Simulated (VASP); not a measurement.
Write the native input for VASP 6.6.1 that does the following.

```yaml
Task: single point
Functional: PBE
Potentials_or_basis: VASP PAW PBE potentials, release 64 (Fe)
Cutoff: 520 eV
k_mesh: 17 × 17 × 1
Occupations: fermi-dirac, width 0.1 eV
Spin: collinear spin, ferromagnetic start
Starting_moments: "[2.5, 2.5, 2.5, 2.5, 2.5, 2.5] μB"
Dipole_correction: yes
Further_INCAR_settings: ALGO = Normal; EDIFF = 1e-06; NBANDS = 37
```

The structure of Fe lies in POSCAR:

```
Fe
1.0
    2.4520238885      0.0000000000      0.0000000000
   -0.8173412962      2.3117902923      0.0000000000
    0.0000000000      0.0000000000     26.0103000000
Fe
6
Direct
    0.2500000000      0.2500000000      0.3079195645
    0.7500000000      0.7500000000      0.3845628830
    0.2500000000      0.2500000000      0.4617939453
    0.7500000000      0.7500000000      0.5382061838
    0.2500000000      0.2500000000      0.6154371080
    0.7500000000      0.7500000000      0.6920803155
```

One way to write it, as run:

INCAR

```
ALGO = Normal
DIPOL = 0.5 0.5 0.500
EDIFF = 1E-6
ENCUT = 520
GGA = PE
IDIPOL = 3
ISIF = 2
ISMEAR = -1
ISPIN = 2
LASPH = T
LCHARG = T
LDIPOL = T
LELF = T
LMAXMIX = 4
LORBIT = 11
LREAL = F
LVACPOTAV = T
LVHAR = T
LWAVE = F
MAGMOM = 2.5 2.5 2.5 2.5 2.5 2.5
NBANDS = 37
NELM = 150
PREC = Accurate
SIGMA = 0.1
```

KPOINTS

```
k-points
0
Gamma
  17 17 1
```

Potentials or basis: VASP PAW PBE potentials, release 64 (Fe).

Command:

```bash
$ cat potpaw_PBE.64/Fe/POTCAR > POTCAR
$ mpirun -np 1 vasp_std > vasp.out
```

It gave:

```
Largest force                                         : 0.012 eV/Å
Band gap on the k mesh                                : zero (filled and empty bands overlap)
Net moment                                            : 14.02 μB per cell
Site moments                                          : Fe +2.55, +2.26, +2.15 μB
Valence electrons inside the program's atomic spheres : Fe 7.10, 7.27
```

It took 32 min on 1 thread of Intel(R) Xeon(R) Platinum 8259CL CPU @ 2.50GHz (Skylake/Cascade Lake), with other jobs on the host, peak memory 0.7 GiB.
